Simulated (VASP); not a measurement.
# MgSe3 (P6/mmm) in VASP: a series of runs

MgSe3 is run at these levels: PBE; tasks: single point, relaxation of cell and atoms.

Program: VASP 6.6.1. These are calculated values, not measurements. Logs are shortened: lines on timing, memory, paths and dates and some standing lists are left out, and cuts for length are marked.

## 1. The cell of the first run

It takes space group P6/mmm (No. 191, hexagonal). Conventional cell: a = 4.967 Å, b = 4.967 Å, c = 5.023 Å, α = 90.00°, β = 90.00°, γ = 120.00°. Mg (site symmetry 6/mmm) has 8 Se at 2.51 to 2.87 Å within 3.3 Å. Within 3.9 Å of Se (site symmetry -6m2) lie 3 Mg at 2.87 Å and 9 Se at 2.87 to 3.81 Å. Within 3.3 Å of Se (site symmetry 6/mmm) lie 2 Mg at 2.51 Å.

The cell was generated, and may not be a known phase.

## 2. Single point, PBE

Contents of INCAR:

```
PREC = Accurate
ENCUT = 520
EDIFF = 1E-6
ISMEAR = 0
SIGMA = 0.1
LREAL = False
LASPH = True
NELM = 80
ALGO = Normal
ISIF = 2
LWAVE = False
LCHARG = True
GGA = PE
LELF = True
LVHAR = True
NBANDS = 18
```

Contents of KPOINTS:

```
Automatic mesh
0
Gamma
  12 12 10
```

Contents of POSCAR:

```
MgSe3
1.0
    4.9670176028      0.0000000000      0.0000000000
   -2.4835088014      4.3015634251      0.0000000000
    0.0000000000      0.0000000000      5.0233058277
Mg Se
1 3
Direct
    0.0000000000      0.0000000000      0.5000000000
    0.3333333333      0.6666666667      0.5000000000
    0.6666666667      0.3333333333      0.5000000000
    0.0000000000      0.0000000000      0.0000000000
```

Potentials or basis: VASP PAW PBE potentials, release 64 (Mg, Se).

Command:

```bash
cat potpaw_PBE.64/Mg/POTCAR potpaw_PBE.64/Se/POTCAR > POTCAR
mpirun -np 1 vasp_std > vasp.out
```

OUTCAR:

```text
PREC = Accurate
   ENCUT = 520
   EDIFF = 1E-6
   ISMEAR = 0
   LREAL = False
   LASPH = True
   NELM = 80
   ISIF = 2
   GGA = PE

 ion  position               nearest neighbor table
   1  0.000  0.000  0.500-   4 2.51   4 2.51   2 2.87   3 2.87   3 2.87   2 2.87   3 2.87   2 2.87

   2  0.333  0.667  0.500-   1 2.87   1 2.87   1 2.87
   3  0.667  0.333  0.500-   1 2.87   1 2.87   1 2.87
   4  0.000  0.000  0.000-   1 2.51   1 2.51

  LATTYP: Found a hexagonal cell.
 ALAT       =     4.9670176028
 C/A-ratio  =     1.0113323989

  Lattice vectors:

 A1 = (   4.9670176028,   0.0000000000,   0.0000000000)
 A2 = (  -2.4835088014,   4.3015634251,   0.0000000000)
 A3 = (   0.0000000000,   0.0000000000,   5.0233058277)

Analysis of symmetry for initial positions (statically):
=====================================================================
 Subroutine PRICEL returns:
 Original cell was already a primitive cell.

 Routine SETGRP: Setting up the symmetry group for a
 hexagonal supercell.

 Subroutine GETGRP returns: Found 24 space group operations
 (whereof 24 operations were pure point group operations)
 out of a pool of 24 trial point group operations.

The static configuration has the point symmetry D_6h.

Analysis of symmetry for dynamics (positions and initial velocities):
=====================================================================
 Subroutine PRICEL returns:
 Original cell was already a primitive cell.

 Routine SETGRP: Setting up the symmetry group for a
 hexagonal supercell.

 Subroutine GETGRP returns: Found 24 space group operations
 (whereof 24 operations were pure point group operations)
 out of a pool of 24 trial point group operations.

The dynamic configuration has the point symmetry D_6h.

 Subroutine INISYM returns: Found 24 space group operations
 (whereof 24 operations are pure point group operations),
 and found     1 'primitive' translations

----------------------------------------------------------------------------------------

                                     Primitive cell

  volume of cell :     107.3277

  direct lattice vectors                    reciprocal lattice vectors
     4.967017603  0.000000000  0.000000000     0.201328056  0.116236808  0.000000000
    -2.483508801  4.301563425  0.000000000     0.000000000  0.232473615  0.000000000
     0.000000000  0.000000000  5.023305828     0.000000000  0.000000000  0.199072092

  length of vectors
     4.967017603  4.967017603  5.023305828     0.232473615  0.232473615  0.199072092

  position of ions in fractional coordinates (direct lattice)
     0.000000000  0.000000000  0.500000000
     0.333333333  0.666666667  0.500000000
     0.666666667  0.333333333  0.500000000
     0.000000000  0.000000000  0.000000000

  ion indices of the primitive-cell ions
   primitive index   ion index
                 1           1
                 2           2
                 3           3
                 4           4

----------------------------------------------------------------------------------------

 KPOINTS: Automatic mesh

Automatic generation of k-mesh.
 Grid dimensions read from file:
 generate k-points for:   12   12   10

 Generating k-lattice:

  Cartesian coordinates                     Fractional coordinates (reciprocal lattice)
     0.016777338  0.009686401  0.000000000     0.083333333  0.000000000  0.000000000
     0.000000000  0.019372801  0.000000000     0.000000000  0.083333333  0.000000000
     0.000000000  0.000000000  0.019907209     0.000000000  0.000000000  0.100000000

  Length of vectors
     0.019372801  0.019372801  0.019907209

  Shift w.r.t. Gamma in fractional coordinates (k-lattice)
     0.000000000  0.000000000  0.000000000

 Subroutine IBZKPT returns following result:
 ===========================================

 Found    114 irreducible k-points:

 Following reciprocal coordinates:
            Coordinates               Weight
  0.000000  0.000000  0.000000      1.000000
  0.083333  0.000000  0.000000      6.000000
  0.166667  0.000000  0.000000      6.000000
  0.250000  0.000000  0.000000      6.000000
  0.333333  0.000000  0.000000      6.000000
  0.416667  0.000000  0.000000      6.000000
[... 16 lines left out ...]
  0.250000  0.000000  0.100000     12.000000
  0.333333  0.000000  0.100000     12.000000
 [... further k-points ...]
   k-points           NKPTS =    114   k-points in BZ     NKDIM =    114   number of bands    NBANDS=     18
   number of dos      NEDOS =    301   number of ions     NIONS =      4
   total plane-waves  NPLWV =  64000
   dimension x,y,z NGX =    40 NGY =   40 NGZ =   40
   dimension x,y,z NGXF=    80 NGYF=   80 NGZF=   80
   ions per type =               1   3
   NGX,Y,Z   is equivalent  to a cutoff of  13.39, 13.39, 13.24 a.u.
   NGXF,Y,Z  is equivalent  to a cutoff of  26.78, 26.78, 26.48 a.u.
 SYSTEM =  unknown system
   PREC   = accura    normal or accurate (medium, high low for compatibility)
   ISTART =      0    job   : 0-new  1-cont  2-samecut
   ICHARG =      2    charge: 1-file 2-atom 10-const
   ISPIN  =      1    spin polarized calculation?
   LNONCOLLINEAR =      F non collinear calculations
   LSORBIT =      F    spin-orbit coupling
   LASPH  =      T    aspherical Exc in radial PAW
   ENCUT  =  520.0 eV  38.22 Ry    6.18 a.u.   9.24  9.24  9.34*2*pi/ulx,y,z
   NELM   =     80;   NELMIN=  2; NELMDL= -5     # of ELM steps
   EDIFF  = 0.1E-05   stopping-criterion for ELM
   LREAL  =      F    real-space projection
   EDIFFG = 0.1E-04   stopping-criterion for IOM
   NSW    =      0    number of steps for IOM
   IBRION =     -1    ionic relax: 0-MD 1-quasi-New 2-CG
   NFREE  =      0    steps in history (QN), initial steepest desc. (CG)
   ISIF   =      2    stress and relaxation
   ISYM   =      2    0-nonsym 1-usesym 2-fastsym
   POTIM  = 0.5000    time-step for ionic-motion
   TEBEG  =    0.0;   TEEND  =   0.0 temperature during run
   PSTRESS=    0.0 pullay stress
   NELECT =      20.0000    total number of electrons
   NUPDOWN=      -1.0000    fix difference up-down
   EMIN   =  10.00;   EMAX   =-10.00  energy-range for DOS
   EFERMI =   0.00;   METHOD = LEGACY
   ISMEAR =     0;   SIGMA  =   0.10  broadening in eV -4-tet -1-fermi 0-gaus
   EFERMI_NEDOS =   21; number of points for ismear=-14 and -15
   IALGO  =     38    algorithm
   IMIX   =      4    mixing-type and parameters
     AMIX     =   0.40;   BMIX     =  1.00
     AMIX_MAG =   1.60;   BMIX_MAG =  1.00
  volume/ion in A,a.u.               =      26.83       181.07
  Fermi-wavevector in a.u.,A,eV,Ry     =   0.935078  1.767040 11.896525  0.874370
  Thomas-Fermi vector in A             =   2.061948
   LORBIT       =      0    0 simple, 1 ext, 2 COOP (PROOUT), +10 PAW based schemes
   GGA     = PE    functional components
   LHFCALC =     F    Hartree Fock is set to
   AEXX    =    0.0000 exact exchange contribution
   IVDW    =     0    specifies the selected vdW correction
   LEPSILON=     F    determine dielectric tensor
   LRPA    =     F    only Hartree local field effects (RPA)
 non-spin polarized calculation
 Gauss-broadening in eV      SIGMA  =   0.10
  energy-cutoff  :      520.00
  volume of cell :      107.33
 maximum number of plane-waves:      2953
 NGX is ok and might be reduce to    40

 number of electron      19.9999998 magnetization

 Free energy of the ion-electron system (eV)
  ---------------------------------------------------
  ext. energy  EPLUGINS =         0.00000000
  ---------------------------------------------------
  free energy    TOTEN  =       -11.57272834 eV

  energy without entropy =      -11.54361797  energy(sigma->0) =      -11.55817315

 E-fermi :   1.5753     XC(G=0):  -8.5974

 val. band max:        1.5722560780   @ k =   0.2500   0.0000   0.0000
 cond. band min:       1.5860674148   @ k =   0.3333   0.0833   0.3000
 fundamental gap:      0.0138113368
 Fermi energy:         1.5753355801

 k-point     1 :       0.0000    0.0000    0.0000
  band No.  band energies     occupation
      1     -12.3709      2.00000
      2      -9.9223      2.00000
      3      -9.0734      2.00000
      4      -2.2297      2.00000
      5      -2.2297      2.00000
      6      -2.0136      2.00000
[... 10 lines left out ...]
     17      10.3508      0.00000
     18      10.3508      0.00000

 k-point     2 :       0.0833    0.0000    0.0000
  band No.  band energies     occupation
      1     -12.3334      2.00000
      2      -9.9279      2.00000
      3      -9.1504      2.00000
      4      -2.3314      2.00000
      5      -2.2166      2.00000
      6      -1.9720      2.00000
[... 10 lines left out ...]
     17      10.5535      0.00000
     18      10.6753      0.00000

 k-point     3 :       0.1667    0.0000    0.0000
  band No.  band energies     occupation
      1     -12.2224      2.00000
      2      -9.9460      2.00000
      3      -9.3625      2.00000
      4      -2.5546      2.00000
      5      -2.1815      2.00000
      6      -1.8487      2.00000
[... 10 lines left out ...]
     17       9.7848      0.00000
     18      10.2255      0.00000

 k-point     4 :       0.2500    0.0000    0.0000
  band No.  band energies     occupation
      1     -12.0435      2.00000
      2      -9.9906      2.00000
      3      -9.6514      2.00000
      4      -2.7884      2.00000
      5      -2.1299      2.00000
      6      -1.6499      2.00000
[... 10 lines left out ...]
     17       9.1266      0.00000
     18       9.8304      0.00000

 k-point     5 :       0.3333    0.0000    0.0000
  band No.  band energies     occupation
      1     -11.8099      2.00000
      2     -10.1603      2.00000
      3      -9.8615      2.00000
      4      -2.9768      2.00000
      5      -2.0671      2.00000
      6      -1.3898      2.00000
[... 10 lines left out ...]
     17       9.3460      0.00000
     18       9.5787      0.00000

 k-point     6 :       0.4167    0.0000    0.0000
  band No.  band energies     occupation
      1     -11.5578      2.00000
      2     -10.4613      2.00000
      3      -9.9153      2.00000
      4      -3.0962      2.00000
      5      -2.0095      2.00000
      6      -1.1083      2.00000
[... 10 lines left out ...]
     17       8.8288      0.00000
     18      10.2290      0.00000

 k-point     7 :       0.5000    0.0000    0.0000
  band No.  band energies     occupation
      1     -11.4171      2.00000
      2     -10.6277      2.00000
      3      -9.9262      2.00000
      4      -3.1370      2.00000
      5      -1.9849      2.00000
      6      -0.9502      2.00000
[... 10 lines left out ...]
     17       9.3159      0.00000
     18      10.7337      0.00000

 k-point     8 :       0.0833    0.0833    0.0000
  band No.  band energies     occupation
      1     -12.2591      2.00000
      2      -9.9393      2.00000
      3      -9.2954      2.00000
      4      -2.5077      2.00000
      5      -2.1693      2.00000
      6      -1.8895      2.00000
[... 10 lines left out ...]
     17      10.1178      0.00000
     18      10.1927      0.00000
[... 229 lines left out ...]
     17       9.5974      0.00000
     18      10.0172      0.00000

 k-point    20 :       0.0000    0.0000    0.1000
  band No.  band energies     occupation
      1     -12.3601      2.00000
      2      -9.9375      2.00000
      3      -9.0722      2.00000
      4      -2.2263      2.00000
      5      -2.2263      2.00000
      6      -1.9864      2.00000
[... 10 lines left out ...]
     17       9.8020      0.00000
     18       9.8020      0.00000

 k-point    21 :       0.0833    0.0000    0.1000
  band No.  band energies     occupation
      1     -12.3227      2.00000
      2      -9.9421      2.00000
      3      -9.1491      2.00000
      4      -2.3256      2.00000
      5      -2.2160      2.00000
      6      -1.9495      2.00000
[... 10 lines left out ...]
     17      10.0628      0.00000
     18      10.1164      0.00000

 k-point    22 :       0.1667    0.0000    0.1000
  band No.  band energies     occupation
      1     -12.2122      2.00000
      2      -9.9573      2.00000
      3      -9.3612      2.00000
      4      -2.5454      2.00000
      5      -2.2187      2.00000
      6      -1.8023      2.00000
[... 10 lines left out ...]
     17       9.9556      0.00000
     18      10.1029      0.00000

 k-point    23 :       0.2500    0.0000    0.1000
  band No.  band energies     occupation
      1     -12.0343      2.00000
      2      -9.9958      2.00000
      3      -9.6518      2.00000
      4      -2.7767      2.00000
      5      -2.2300      2.00000
      6      -1.5511      2.00000
[... 10 lines left out ...]
     17       9.5040      0.00000
     18       9.8681      0.00000

 k-point    24 :       0.3333    0.0000    0.1000
  band No.  band energies     occupation
      1     -11.8023      2.00000
      2     -10.1536      2.00000
      3      -9.8688      2.00000
      4      -2.9637      2.00000
      5      -2.2246      2.00000
      6      -1.2424      2.00000
[... 10 lines left out ...]
     17       9.4301      0.00000
     18       9.4913      0.00000

 [... further k-points ...]

------------------------ aborting loop because EDIFF is reached ----------------------------------------

  FORCE on cell =-STRESS in cart. coord.  units (eV):
  Direction    XX          YY          ZZ          XY          YZ          ZX
  --------------------------------------------------------------------------------------
  -------------------------------------------------------------------------------------
  Total       -0.0129108     -0.0129108     -0.0258546      0.0000000      0.0000000      0.0000000
  in kB       -0.1927306     -0.1927306     -0.3859547      0.0000000      0.0000000      0.0000000
  external PRESSURE =      -0.2571386 kB  Pullay stress =       0.0000000 kB

 VOLUME and BASIS-vectors are now :
 -----------------------------------------------------------------------------
  energy-cutoff  :      520.00
  volume of cell :      107.33
      direct lattice vectors                 reciprocal lattice vectors
     4.967017603  0.000000000  0.000000000     0.201328056  0.116236808  0.000000000
    -2.483508801  4.301563425  0.000000000     0.000000000  0.232473615  0.000000000
     0.000000000  0.000000000  5.023305828     0.000000000  0.000000000  0.199072092

 POSITION                                       TOTAL-FORCE (eV/Angst)
 -----------------------------------------------------------------------------------
      0.00000      0.00000      2.51165        -0.000000      0.000000     -0.000000
     -0.00000      2.86771      2.51165         0.000000      0.000000     -0.000000
      2.48351      1.43385      2.51165        -0.000000      0.000000      0.000000
      0.00000      0.00000      0.00000        -0.000000      0.000000     -0.000000
 -----------------------------------------------------------------------------------
    total drift:                                0.000000      0.000000      0.000000

  FREE ENERGIE OF THE ION-ELECTRON SYSTEM (eV)
  ---------------------------------------------------
  free  energy   TOTEN  =       -11.5727283389 eV

  energy  without entropy=      -11.5436179662  energy(sigma->0) =      -11.55817315
```

It took 2 min on 1 thread of Intel Xeon 6975P-C (Granite Rapids), shared host; peak memory 0.38 GiB.

What came out:

- Free energy: -11.5727 eV
- Pressure: 0.0 GPa
- Band gap on the k mesh: zero (bands 10 and 11 overlap by 1.12 eV)

(Continued in part 2 of 2.)
